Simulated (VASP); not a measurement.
The system is BP.

```
CELL_PARAMETERS angstrom
0.00000 2.26832 2.26832
2.26832 0.00000 2.26832
2.26832 2.26832 0.00000
ATOMIC_POSITIONS crystal
B 0.00000 0.00000 0.00000
P 0.25000 0.25000 0.25000
```

Base run:

```yaml
Program: VASP 6.6.1
Functional: r2SCAN
Potentials_or_basis: VASP PAW PBE potentials, release 64 (B, P)
Cutoff: 550 eV
k_mesh: 8 × 8 × 8
Occupations: gaussian, width 0.01 eV
Spin: no spin polarisation
```

Its results: band gap on the k mesh 1.48 eV (least direct gap 3.64 eV); pressure -0.5 GPa.

The run is repeated on the same cell with these changes: functional from r2SCAN to PBE; cutoff from 550 eV to 500 eV. What comes out?

Band gap on the k mesh 1.27 eV (least direct gap 3.40 eV); pressure 1.1 GPa.

Caveats: the PAW data sets were made with another functional, which shifts forces and pressure a little (at least some runs).

A k mesh can miss the band edges.

Wall-clock times with 2 atoms in the input: PBE single point, 6.1 s; r2SCAN single point, 42 s. They ran on one MPI rank of Intel Xeon 8481C. The times give a sense of scale, and aren't a controlled comparison. The hosts were shared, so the times are rough.
